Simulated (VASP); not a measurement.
# Na (Im-3m) in VASP: a series of runs, part 3 of 4

VASP 6.6.1.

## Step 5: Relaxation of cell and atoms, PBEsol, target pressure 300 GPa, at which the enthalpy is minimised

This run uses another cell than the first one, of 8.26 Å³/atom.

Input file INCAR:

```
SYSTEM = Na
PREC     = Accurate       ! precision mode
ENCUT    = 500            ! plane-wave cutoff, eV
EDIFF    = 1E-7           ! SCF threshold, eV
ISMEAR   = 0              ! smearing method
SIGMA    = 0.1            ! smearing width, eV
LREAL    = .False.        ! projectors in reciprocal space
LASPH    = .True.         ! aspherical terms in the spheres
NELM     = 120            ! most SCF steps
ALGO     = Normal         ! electronic algorithm
ISIF     = 3              ! what is computed and relaxed
LWAVE    = .False.        ! write WAVECAR
LCHARG   = .False.        ! write CHGCAR
GGA      = PS             ! functional
IBRION   = 2              ! ionic algorithm
NSW      = 70             ! ionic steps
EDIFFG   = -0.004         ! ionic threshold
PSTRESS  = 3000.0       
GGA_COMPAT= .False.      
NELMIN   = 4
```

Input file KPOINTS:

```
regular mesh
0
Gamma
  22 22 22
  0 0 0
```

Input file POSCAR:

```
Na
1.0
   -1.2736434531      1.2736434531      1.2736434531
    1.2736434531     -1.2736434531      1.2736434531
    1.2736434531      1.2736434531     -1.2736434531
Na
1
Direct
    0.0000000000      0.0000000000      0.0000000000
```

Potentials or basis: VASP PAW PBE potentials, release 64 (Na_pv).

Command:

```sh
> cat potpaw_PBE.64/Na_pv/POTCAR > POTCAR
> mpirun -np 1 vasp_std > vasp.out
```

OUTCAR:

```text
SYSTEM = Na
   PREC = Accurate
   ENCUT = 500
   EDIFF = 1E-7
   ISMEAR = 0
   LREAL = .False.
   LASPH = .True.
   NELM = 120
   ISIF = 3
   GGA = PS
   IBRION = 2
   NSW = 70
   EDIFFG = -0.004
   PSTRESS = 3000.0
   NELMIN = 4

 ion  position               nearest neighbor table
   1  0.000  0.000  0.000-

  LATTYP: Found a body centered cubic cell.
 ALAT       =     2.5472869062

  Lattice vectors:

 A1 = (  -1.2736434531,   1.2736434531,   1.2736434531)
 A2 = (   1.2736434531,  -1.2736434531,   1.2736434531)
 A3 = (   1.2736434531,   1.2736434531,  -1.2736434531)

Analysis of symmetry for initial positions (statically):
=====================================================================
 Subroutine PRICEL returns:
 Original cell was already a primitive cell.

 Routine SETGRP: Setting up the symmetry group for a
 body centered cubic supercell.

 Subroutine GETGRP returns: Found 48 space group operations
 (whereof 48 operations were pure point group operations)
 out of a pool of 48 trial point group operations.

The static configuration has the point symmetry O_h .

Analysis of symmetry for dynamics (positions and initial velocities):
=====================================================================
 Subroutine PRICEL returns:
 Original cell was already a primitive cell.

 Routine SETGRP: Setting up the symmetry group for a
 body centered cubic supercell.

 Subroutine GETGRP returns: Found 48 space group operations
 (whereof 48 operations were pure point group operations)
 out of a pool of 48 trial point group operations.

The dynamic configuration has the point symmetry O_h .

 Subroutine INISYM returns: Found 48 space group operations
 (whereof 48 operations are pure point group operations),
 and found     1 'primitive' translations

----------------------------------------------------------------------------------------

                                     Primitive cell

  volume of cell :       8.2643

  direct lattice vectors                    reciprocal lattice vectors
    -1.273643453  1.273643453  1.273643453     0.000000000  0.392574546  0.392574546
     1.273643453 -1.273643453  1.273643453     0.392574546  0.000000000  0.392574546
     1.273643453  1.273643453 -1.273643453     0.392574546  0.392574546  0.000000000

  length of vectors
     2.206015171  2.206015171  2.206015171     0.555184247  0.555184247  0.555184247

  position of ions in fractional coordinates (direct lattice)
     0.000000000  0.000000000  0.000000000

  ion indices of the primitive-cell ions
   primitive index   ion index
                 1           1

----------------------------------------------------------------------------------------

 KPOINTS: regular mesh

Automatic generation of k-mesh.
 Grid dimensions read from file:
 generate k-points for:   22   22   22

 Generating k-lattice:

  Cartesian coordinates                     Fractional coordinates (reciprocal lattice)
     0.000000000  0.017844298  0.017844298     0.045454545  0.000000000  0.000000000
[... 41 lines left out ...]
   k-points           NKPTS =    328   k-points in BZ     NKDIM =    328   number of bands    NBANDS=      7
   number of dos      NEDOS =    301   number of ions     NIONS =      1
   total plane-waves  NPLWV =   4096
   dimension x,y,z NGX =    16 NGY =   16 NGZ =   16
   dimension x,y,z NGXF=    32 NGYF=   32 NGZF=   32
   ions per type =               1
   NGX,Y,Z   is equivalent  to a cutoff of  12.06, 12.06, 12.06 a.u.
   NGXF,Y,Z  is equivalent  to a cutoff of  24.12, 24.12, 24.12 a.u.
 SYSTEM =  Na
   PREC   = accura    normal or accurate (medium, high low for compatibility)
   ISTART =      0    job   : 0-new  1-cont  2-samecut
   ICHARG =      2    charge: 1-file 2-atom 10-const
   ISPIN  =      1    spin polarized calculation?
   LNONCOLLINEAR =      F non collinear calculations
   LSORBIT =      F    spin-orbit coupling
   LASPH  =      T    aspherical Exc in radial PAW
   ENCUT  =  500.0 eV  36.75 Ry    6.06 a.u.   4.02  4.02  4.02*2*pi/ulx,y,z
   NELM   =    120;   NELMIN=  4; NELMDL= -5     # of ELM steps
   EDIFF  = 0.1E-06   stopping-criterion for ELM
   LREAL  =      F    real-space projection
   EDIFFG = -.4E-02   stopping-criterion for IOM
   NSW    =     70    number of steps for IOM
   IBRION =      2    ionic relax: 0-MD 1-quasi-New 2-CG
   NFREE  =      1    steps in history (QN), initial steepest desc. (CG)
   ISIF   =      3    stress and relaxation
   ISYM   =      2    0-nonsym 1-usesym 2-fastsym
   POTIM  = 0.5000    time-step for ionic-motion
   TEBEG  =    0.0;   TEEND  =   0.0 temperature during run
   PSTRESS= 3000.0 pullay stress
   NELECT =       7.0000    total number of electrons
   NUPDOWN=      -1.0000    fix difference up-down
   EMIN   =  10.00;   EMAX   =-10.00  energy-range for DOS
   EFERMI =   0.00;   METHOD = LEGACY
   ISMEAR =     0;   SIGMA  =   0.10  broadening in eV -4-tet -1-fermi 0-gaus
   EFERMI_NEDOS =   21; number of points for ismear=-14 and -15
   IALGO  =     38    algorithm
   IMIX   =      4    mixing-type and parameters
     AMIX     =   0.40;   BMIX     =  1.00
     AMIX_MAG =   1.60;   BMIX_MAG =  1.00
  volume/ion in A,a.u.               =       8.26        55.77
  Fermi-wavevector in a.u.,A,eV,Ry     =   1.548958  2.927106 32.644063  2.399271
  Thomas-Fermi vector in A             =   2.653834
   LORBIT       =      0    0 simple, 1 ext, 2 COOP (PROOUT), +10 PAW based schemes
   GGA     = PS    functional components
   LHFCALC =     F    Hartree Fock is set to
   AEXX    =    0.0000 exact exchange contribution
   IVDW    =     0    specifies the selected vdW correction
   LEPSILON=     F    determine dielectric tensor
   LRPA    =     F    only Hartree local field effects (RPA)
 conjugate gradient relaxation of ions
 non-spin polarized calculation
 Gauss-broadening in eV      SIGMA  =   0.10
  energy-cutoff  :      500.00
  volume of cell :        8.26
 maximum number of plane-waves:       236
   NGX =  7   NGY =  7   NGZ =  7

--------------------------------------- Ionic step        1  -------------------------------------------

 number of electron       7.0000008 magnetization

 Free energy of the ion-electron system (eV)
  ---------------------------------------------------
  ext. energy  EPLUGINS =         0.00000000
  ---------------------------------------------------
  free energy    TOTEN  =         3.59448475 eV

  energy without entropy =        3.59552469  energy(sigma->0) =        3.59500472

------------------------ aborting loop because EDIFF is reached ----------------------------------------

  FORCE on cell =-STRESS in cart. coord.  units (eV):
  Direction    XX          YY          ZZ          XY          YZ          ZX
  --------------------------------------------------------------------------------------
  -------------------------------------------------------------------------------------
  Total       10.3997198     10.3997198     10.3997198      0.0000000     -0.0000000      0.0000000
  in kB     2016.1768639   2016.1768639   2016.1768639      0.0000000     -0.0000000      0.0000000
  external PRESSURE =    -983.8231361 kB  Pullay stress =    3000.0000000 kB
[... 135 lines left out ...]
--------------------------------------- Ionic step        5  -------------------------------------------

 number of electron       7.0000013 magnetization

 Free energy of the ion-electron system (eV)
  ---------------------------------------------------
  ext. energy  EPLUGINS =         0.00000000
  ---------------------------------------------------
  free energy    TOTEN  =         5.33735426 eV

  energy without entropy =        5.33838792  energy(sigma->0) =        5.33787109

 E-fermi :  14.2262     XC(G=0): -13.2577

 val. band max:       14.1970679408   @ k =   0.2727   0.2273  -0.0000
 cond. band min:      14.2293684741   @ k =  -0.4091   0.4545   0.0455
 fundamental gap:      0.0323005333
 Fermi energy:        14.2261953802

 k-point     1 :       0.0000    0.0000    0.0000
  band No.  band energies     occupation
      1     -14.0590      2.00000
      2     -14.0590      2.00000
      3     -14.0590      2.00000
      4       5.4682      2.00000
      5      39.2991      0.00000
      6      39.2991      0.00000
      7      39.2991      0.00000
[... 221 lines left out ...]
 k-point    24 :       0.1364    0.0909    0.0000
  band No.  band energies     occupation
      1     -15.3205      2.00000
      2     -14.3113      2.00000
      3     -14.1525      2.00000
      4       7.8451      2.00000
      5      29.5201      0.00000
      6      32.0041      0.00000
      7      39.2489      0.00000

 [... further k-points ...]

------------------------ aborting loop because EDIFF is reached ----------------------------------------

  FORCE on cell =-STRESS in cart. coord.  units (eV):
  Direction    XX          YY          ZZ          XY          YZ          ZX
  --------------------------------------------------------------------------------------
  -------------------------------------------------------------------------------------
  Total       13.3559975     13.3559975     13.3559975      0.0000000      0.0000000     -0.0000000
  in kB     3000.5593077   3000.5593077   3000.5593077      0.0000000      0.0000000     -0.0000000
  external PRESSURE =       0.5593077 kB  Pullay stress =    3000.0000000 kB
[... 20 lines left out ...]
  energy  without entropy=        5.3383879161  energy(sigma->0) =        5.33787109

  enthalpy is  TOTEN    =        18.6908622103 eV   P V=       13.3535079523

 reached required accuracy - stopping structural energy minimisation
```

It took 25 s on 1 thread of Intel Xeon 8481C, shared host; peak memory 0.12 GiB.

Results:

| Property | Result |
| --- | --- |
| Free energy | 5.3374 eV |
| Relaxed volume | 7.13 Å³/atom |
| Relaxed cell | a = 2.100 Å, b = 2.100 Å, c = 2.100 Å, α = 109.47°, β = 109.47°, γ = 109.47° |
| Space group after relaxing (to 0.1 Å) | Im-3m (No. 229) |
| Energy change on relaxing (the run minimises the enthalpy) | +1742.9 meV/atom |
| Ionic steps | 5 |
| Pressure after relaxing | 300.1 GPa |
| Band gap on the k mesh | zero (an odd number of electrons rules out a gap without spin polarisation) |

Step by step:
```
step  energy change (eV)  largest force (eV/Å)  pressure (GPa)  volume (Å³)
   1              0.0000                0.0000          201.62         8.26
   2             18.7090                0.0000         1720.74         3.56
   3              1.1356                0.0000          264.34         7.48
   4              1.5557                0.0000          288.89         7.23
   5              1.7429                0.0000          300.06         7.13
```

Final structure:
```xyz
1
Lattice="-1.2126 1.2126 1.2126 1.2126 -1.2126 1.2126 1.2126 1.2126 -1.2126" Properties=species:S:1:pos:R:3 pbc="T T T"
Na    0.0000    0.0000    0.0000
```

Levels at points of the mesh, in eV from the Fermi level:
```tsv
k point	band 1	band 2	band 3	band 4	band 5	band 6	band 7
(0.00, 0.00, 0.00)	-28.29	-28.29	-28.29	-8.76	25.07	25.07	25.07
(0.50, 0.00, 0.00)	-31.69	-29.10	-28.37	1.56	2.27	14.68	22.53
(0.50, 0.50, 0.50)	-30.22	-30.22	-30.22	3.79	3.79	14.93	14.93
```

Caveat: the cell is relaxed towards a set pressure, so the run minimises the enthalpy, not the energy; the PAW data sets were made with another functional, which shifts forces and pressure a little.

[end of part 3 of 4]

The gap in the log of VASP goes by the Fermi energy; the results here count the filled bands.